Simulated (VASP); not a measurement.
# LiF (Fm-3m) in VASP: a series of runs, part 2 of 2

VASP 6.6.1.

**4. Single point, PBEsol**

This run uses another cell than the first one, of 8.04 Å³/atom.

File INCAR:

```
PREC = Accurate
ENCUT = 750
EDIFF = 1E-6
ISMEAR = 0
SIGMA = 0.02
LREAL = F
LASPH = T
NELM = 120
ALGO = Normal
ISIF = 2
LWAVE = F
LCHARG = F
GGA = PS
NBANDS = 12
GGA_COMPAT = F
```

File KPOINTS:

```
regular mesh
0
Gamma
  10 10 10
```

File POSCAR:

```
LiF
1.0
    0.0000000000      2.0031739681      2.0031739681
    2.0031739681      0.0000000000      2.0031739681
    2.0031739681      2.0031739681      0.0000000000
Li F
1 1
Direct
    0.0000000000      0.0000000000      0.0000000000
    0.5000000000      0.5000000000      0.5000000000
```

Potentials or basis: VASP PAW PBE potentials, release 64 (Li_sv, F).

Launch:

```bash
$ cat potpaw_PBE.64/Li_sv/POTCAR potpaw_PBE.64/F/POTCAR > POTCAR
$ mpirun -np 1 vasp_std > vasp.out
```

OUTCAR:

```text
PREC = Accurate
   ENCUT = 750
   EDIFF = 1E-6
   ISMEAR = 0
   LREAL = F
   LASPH = T
   NELM = 120
   ISIF = 2
   GGA = PS

 ion  position               nearest neighbor table
   1  0.000  0.000  0.000-   2 2.00   2 2.00   2 2.00   2 2.00   2 2.00   2 2.00
   2  0.500  0.500  0.500-   1 2.00   1 2.00   1 2.00   1 2.00   1 2.00   1 2.00

  LATTYP: Found a face centered cubic cell.
 ALAT       =     4.0063479362

  Lattice vectors:

 A1 = (   0.0000000000,   2.0031739681,   2.0031739681)
 A2 = (   2.0031739681,   0.0000000000,   2.0031739681)
 A3 = (   2.0031739681,   2.0031739681,   0.0000000000)

Analysis of symmetry for initial positions (statically):
=====================================================================
 Subroutine PRICEL returns:
 Original cell was already a primitive cell.

 Routine SETGRP: Setting up the symmetry group for a
 face centered cubic supercell.

 Subroutine GETGRP returns: Found 48 space group operations
 (whereof 48 operations were pure point group operations)
 out of a pool of 48 trial point group operations.

The static configuration has the point symmetry O_h .

Analysis of symmetry for dynamics (positions and initial velocities):
=====================================================================
 Subroutine PRICEL returns:
 Original cell was already a primitive cell.

 Routine SETGRP: Setting up the symmetry group for a
 face centered cubic supercell.

 Subroutine GETGRP returns: Found 48 space group operations
 (whereof 48 operations were pure point group operations)
 out of a pool of 48 trial point group operations.

The dynamic configuration has the point symmetry O_h .

 Subroutine INISYM returns: Found 48 space group operations
 (whereof 48 operations are pure point group operations),
 and found     1 'primitive' translations

----------------------------------------------------------------------------------------
[... 121 lines left out ...]
   IVDW    =     0    specifies the selected vdW correction
   LEPSILON=     F    determine dielectric tensor
   LRPA    =     F    only Hartree local field effects (RPA)
 non-spin polarized calculation
 Gauss-broadening in eV      SIGMA  =   0.02
  energy-cutoff  :      750.00
  volume of cell :       16.08
 maximum number of plane-waves:       763
 NGX is ok and might be reduce to    28

 number of electron      10.0000004 magnetization

 Free energy of the ion-electron system (eV)
  ---------------------------------------------------
  ext. energy  EPLUGINS =         0.00000000
  ---------------------------------------------------
  free energy    TOTEN  =        -9.85765127 eV

  energy without entropy =       -9.85765127  energy(sigma->0) =       -9.85765127

 E-fermi :  -0.9271     XC(G=0): -10.2841

 val. band max:       -1.0198850879   @ k =   0.0000   0.0000   0.0000
 cond. band min:       8.0302004911   @ k =   0.0000   0.0000   0.0000
 fundamental gap:      9.0500855789
 Fermi energy:        -0.9270921567

 k-point     1 :       0.0000    0.0000    0.0000
  band No.  band energies     occupation
      1     -41.1770      2.00000
      2     -20.9267      2.00000
      3      -1.0199      2.00000
      4      -1.0199      2.00000
      5      -1.0199      2.00000
      6       8.0302      0.00000
      7      23.0218      0.00000
      8      23.0218      0.00000
      9      23.0218      0.00000
     10      23.2558      0.00000
     11      23.2558      0.00000
     12      23.2558      0.00000
[... 331 lines left out ...]
 k-point    24 :       0.4000    0.3000    0.0000
  band No.  band energies     occupation
      1     -41.1070      2.00000
      2     -20.3716      2.00000
      3      -3.4325      2.00000
      4      -1.9277      2.00000
      5      -1.8106      2.00000
      6      12.0405      0.00000
      7      15.6203      0.00000
      8      17.5475      0.00000
      9      19.1663      0.00000
     10      20.2106      0.00000
     11      33.1679      0.00000
     12      34.0362      0.00000

 [... further k-points ...]

------------------------ aborting loop because EDIFF is reached ----------------------------------------

  FORCE on cell =-STRESS in cart. coord.  units (eV):
  Direction    XX          YY          ZZ          XY          YZ          ZX
  --------------------------------------------------------------------------------------
  -------------------------------------------------------------------------------------
  Total       -0.0317854     -0.0317854     -0.0317854      0.0000000     -0.0000000      0.0000000
  in kB       -3.1677597     -3.1677597     -3.1677597      0.0000000     -0.0000000      0.0000000
  external PRESSURE =      -3.1677597 kB  Pullay stress =       0.0000000 kB

 VOLUME and BASIS-vectors are now :
 -----------------------------------------------------------------------------
  energy-cutoff  :      750.00
  volume of cell :       16.08
      direct lattice vectors                 reciprocal lattice vectors
     0.000000000  2.003173968  2.003173968    -0.249603883  0.249603883  0.249603883
     2.003173968  0.000000000  2.003173968     0.249603883 -0.249603883  0.249603883
     2.003173968  2.003173968  0.000000000     0.249603883  0.249603883 -0.249603883

 POSITION                                       TOTAL-FORCE (eV/Angst)
 -----------------------------------------------------------------------------------
      0.00000      0.00000      0.00000         0.000000     -0.000000      0.000000
      2.00317      2.00317      2.00317        -0.000000      0.000000     -0.000000
 -----------------------------------------------------------------------------------
    total drift:                                0.000000      0.000000      0.000000

  FREE ENERGIE OF THE ION-ELECTRON SYSTEM (eV)
  ---------------------------------------------------
  free  energy   TOTEN  =        -9.8576512733 eV

  energy  without entropy=       -9.8576512733  energy(sigma->0) =       -9.85765127
```

stdout:

```text
POSCAR found type information on POSCAR LiF
 POSCAR found :  2 types and       2 ions
 scaLAPACK will be used
 -----------------------------------------------------------------------------
|                                                                             |
|                                                                             |
|     You enforced a specific xc type in the INCAR file but a different       |
|     I HOPE YOU KNOW WHAT YOU ARE DOING!                                     |
|                                                                             |
 -----------------------------------------------------------------------------

 LDA part: xc-table for (Slater+PW92), standard interpolation
 POSCAR, INCAR and KPOINTS ok, starting setup
 FFT: planning ... GRIDC
 FFT: planning ... GRID_SOFT
 FFT: planning ... GRID
 WAVECAR not read
 entering main loop
```

Wall time 11 s (1 thread of AMD EPYC 7R13 (Zen 3), shared host); peak memory 0.12 GiB.

Results:

| Quantity | Value |
| --- | --- |
| Free energy | -9.8577 eV |
| Pressure | -0.3 GPa |
| Band gap on the k mesh | 9.05 eV |

Caveat: the PAW data sets were made with another functional, which shifts forces and pressure a little.

**5. Relaxation of cell and atoms, PBEsol**

File INCAR:

```
ALGO = Normal
EDIFF = 1E-7
EDIFFG = -0.002
ENCUT = 750
GGA = PS
GGA_COMPAT = False
IBRION = 2
ISIF = 3
ISMEAR = 0
LASPH = True
LCHARG = False
LREAL = False
LWAVE = False
NELM = 120
NELMIN = 4
NSW = 100
PREC = Accurate
SIGMA = 0.02
```

File KPOINTS:

```
k-points
0
Gamma
  10 10 10
```

File POSCAR:

```
LiF
1.0
    0.0000000000      2.0100000000      2.0100000000
    2.0100000000      0.0000000000      2.0100000000
    2.0100000000      2.0100000000      0.0000000000
Li F
1 1
Direct
    0.0000000000      0.0000000000      0.0000000000
    0.5000000000      0.5000000000      0.5000000000
```

Launch:

```bash
$ cat potpaw_PBE.64/Li_sv/POTCAR potpaw_PBE.64/F/POTCAR > POTCAR
$ mpirun -np 1 vasp_std > vasp.out
```

Run time: 24 s. Hardware: 1 thread of AMD EPYC 7R13 (Zen 3), shared host; peak memory 0.13 GiB.

It converged, with:

| Quantity | Value |
| --- | --- |
| Free energy | -9.8582 eV |
| Relaxed volume | 8.00 Å³/atom |
| Relaxed cell | a = 2.829 Å, b = 2.829 Å, c = 2.829 Å, α = 60.00°, β = 60.00°, γ = 60.00° |
| Space group after relaxing (to 0.1 Å) | Fm-3m (No. 225) |
| Energy gained by relaxing | 0.4 meV/atom |
| Ionic steps | 4 |
| Pressure after relaxing | 0.0 GPa |
| Band gap on the k mesh | 9.09 eV |

Step by step:
```csv
step,energy change (eV),largest force (eV/Å),pressure (GPa),volume (Å³)
1,0.0000,0.0000,-1.10,16.24
2,-0.0006,0.0000,-0.48,16.11
3,-0.0008,0.0000,0.11,15.99
4,-0.0008,0.0000,0.00,16.01
```

Final structure:
```xyz
2
Lattice="0.0000 2.0004 2.0004 2.0004 0.0000 2.0004 2.0004 2.0004 0.0000" Properties=species:S:1:pos:R:3 pbc="T T T"
Li    0.0000    0.0000    0.0000
F     2.0004    2.0004    2.0004
```

Levels at points of the mesh, in eV from the valence-band top:
| k point | band 2 | band 3 | band 4 | band 5 | band 6 | band 7 | band 8 | band 9 |
| --- | --- | --- | --- | --- | --- | --- | --- | --- |
| (0.00, 0.00, 0.00) | -19.92 | 0.00 | 0.00 | 0.00 | 9.09 | 24.09 | 24.09 | 24.09 |
| (0.50, 0.00, 0.00) | -19.46 | -2.62 | -0.24 | -0.24 | 10.68 | 16.78 | 18.91 | 18.91 |
| (0.50, 0.50, 0.00) | -19.17 | -3.15 | -1.04 | -1.04 | 14.82 | 16.29 | 17.56 | 20.32 |

Caveat: the PAW data sets were made with another functional, which shifts forces and pressure a little.

**6. The runs side by side**

```tsv
task	cell	k mesh	smearing	gap on the mesh (eV)	pressure (GPa)
single point	a = 2.843 Å, angles 60.0°, 2 atoms	8 × 8 × 8	gaussian 0.1 eV	8.96	-1.0
single point	a = 2.833 Å, angles 60.0°, 2 atoms	10 × 10 × 10	gaussian 0.02 eV	9.05	-0.3
relaxation of cell and atoms	relaxed from a = 2.843 Å, angles 60.0°, 2 atoms	10 × 10 × 10	gaussian 0.02 eV	9.09	0.0
```

Alike in all rows: level PBEsol; potentials or basis VASP PAW PBE potentials, release 64 (Li_sv, F); no spin polarisation; cutoff (eV) 750.

Caveats: the PAW data sets were made with another functional, which shifts forces and pressure a little.

Absolute energies hang on the potentials; compare differences alone.
